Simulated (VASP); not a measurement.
Wanted: the native input for a VASP 6.6.1 run.

```
Task                   : single point
Functional             : PBE
Potentials or basis    : VASP PAW PBE potentials, release 64 (Si, Mg, C)
Cutoff                 : 520 eV
k mesh                 : 1 × 1 × 1, shifted
Occupations            : fermi-dirac, width 0.01 eV
Spin                   : no spin polarisation
Dipole correction      : no
Further INCAR settings : LREAL = Auto; ALGO = Normal; EDIFF = 1e-06; NBANDS = 82
```

The structure of MgSi15C15 (a cell with a defect) lies in POSCAR:

```
MgSi15C15
1.0
    6.1879230300      0.0000000600      0.0000000000
   -3.0939615600      5.3588985100      0.0000000000
    0.0000000000      0.0000000000     10.1287833600
Si Mg C
15 1 15
Direct
    0.3361007096      0.1681815728      0.9361146016
    0.0064946852     -0.0044869296      0.6884377671
    0.0000934627      0.0041973178      0.1857238854
    0.3368289515      0.6668792053      0.9371758347
    0.1637235751      0.8248932093      0.4400516668
    0.0063627884      0.5018667539      0.6865654791
    0.0004289054      0.4979237795      0.1881406613
    0.8382467481      0.1668777545      0.9375202986
    0.6745673232      0.3488429490      0.4373080006
    0.5053992670      0.0008619252      0.6881414828
    0.4987475019      0.0057360612      0.1874946805
    0.8388757494      0.6677017568      0.9369851899
    0.6101904318      0.8025417827      0.4289537890
    0.5106804994      0.5078827233      0.6863769076
    0.4926590050      0.4947091208      0.1851668590
    0.1507017010      0.2922374790      0.4459596814
    0.3426849432      0.1708696251      0.7475022153
    0.1620161025      0.3308241399      0.2400145125
    0.0014274626     -0.0017682738     -0.0012857418
    0.3400767268      0.6680311211      0.7499776360
    0.1631591106      0.8366965677      0.2515098714
   -0.0059034654      0.5096032319      0.5056930154
    0.0026108813      0.5017605754     -0.0003960002
    0.8394012872      0.1645791477      0.7475986731
    0.6664081423      0.3383598246      0.2500395072
    0.5048501534      0.0118546693      0.5019451813
    0.5018453310      0.0018776190     -0.0002721946
    0.8420767679      0.6671146958      0.7508804098
    0.6610061827      0.8331161622      0.2477215585
    0.5268115271      0.5172324057      0.5059567194
    0.5054534699      0.5024752689     -0.0019729912
```

The input as run:

INCAR

```
ALGO = Normal
EDIFF = 1E-6
ENCUT = 520
GGA = PE
GGA_COMPAT = False
ISIF = 2
ISMEAR = -1
LASPH = True
LCHARG = False
LREAL = Auto
LWAVE = False
NBANDS = 82
NELM = 120
PREC = Accurate
SIGMA = 0.01
```

KPOINTS

```
Automatic mesh
0
Gamma
  1 1 1
  0.25 0.25 0.25
```

Potentials or basis: VASP PAW PBE potentials, release 64 (Si, Mg, C).

Run with:

```bash
$ cat potpaw_PBE.64/Si/POTCAR potpaw_PBE.64/Mg/POTCAR potpaw_PBE.64/C/POTCAR > POTCAR
$ mpirun -np 1 vasp_std > vasp.out
```

Results of the run:

```yaml
Pressure: 1.3 GPa
Largest_force: 0.510 eV/Å
Band_gap_on_the_k_mesh: 1.49 eV
```

Caveat: the k points lie up to 0.59 Å⁻¹ apart.

Run time: 5.5 min on 1 thread of Intel(R) Xeon(R) Processor (Emerald Rapids) (shared host), peak memory 0.49 GiB.
